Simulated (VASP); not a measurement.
WC: relaxation of shape and atoms at fixed volume with LDA

The system is WC.

```
W C
1.0
     2.86592    0.00000    0.00000
    -1.43296    2.48196    0.00000
     0.00000    0.00000    2.79077
W C
1 1
Direct
  0.00000 0.00000 0.00000
  0.66667 0.33333 0.50000
```

```yaml
Program: VASP 6.6.1
Task: relaxation of shape and atoms at fixed volume
Functional: LDA
Potentials_or_basis: VASP PAW LDA potentials, release 64 (W_sv, C)
Cutoff: 600 eV
k_mesh: 10 × 10 × 8
Occupations: gaussian, width 0.05 eV
Spin: no spin polarisation
Dipole_correction: no
Further_INCAR_settings: ALGO = Normal; EDIFF = 1e-07; IBRION = 2; EDIFFG = -0.01; NSW = 60; ISIF = 4
```

```yaml
Energy_gained_by_relaxing: 0.1 meV/atom
Ionic_steps: 3
Pressure_after_relaxing: 11.7 GPa
Band_gap_on_the_k_mesh: zero (bands 9 and 10 overlap by 1.29 eV)
```

The path:
```
step  energy change (eV)  largest force (eV/Å)  pressure (GPa)  volume (Å³)
   1              0.0000                0.0000           11.84        19.85
   2              0.0002                0.0000           11.58        19.85
   3             -0.0002                0.0000           11.73        19.85
```

Final structure:
```
CELL_PARAMETERS angstrom
2.86371 0.00000 0.00000
-1.43185 2.48004 0.00000
0.00000 0.00000 2.79508
ATOMIC_POSITIONS crystal
W 0.00000 0.00000 0.00000
C 0.66667 0.33333 0.50000
```

Levels at points of the mesh, in eV from the Fermi level:
| k point | band 6 | band 7 | band 8 | band 9 | band 10 | band 11 | band 12 | band 13 |
| --- | --- | --- | --- | --- | --- | --- | --- | --- |
| (0.00, 0.00, 0.00) | -4.63 | -3.57 | -3.57 | 0.08 | 3.34 | 3.34 | 5.81 | 5.81 |
| (0.50, 0.00, 0.00) | -7.21 | -3.87 | -3.83 | -0.50 | 2.39 | 4.73 | 5.13 | 7.04 |
| (0.00, 0.00, 0.50) | -8.93 | -2.19 | -2.19 | -0.72 | -0.72 | 3.79 | 4.56 | 4.56 |
| (0.50, 0.00, 0.50) | -6.76 | -4.61 | -4.25 | 0.40 | 4.65 | 5.59 | 7.05 | 9.56 |

Wall time 30 s on 1 thread of Intel Xeon 8481C, on a shared host, peak memory 0.15 GiB.

Caveat: spin-orbit coupling is left out, which moves the levels of the heavy elements.
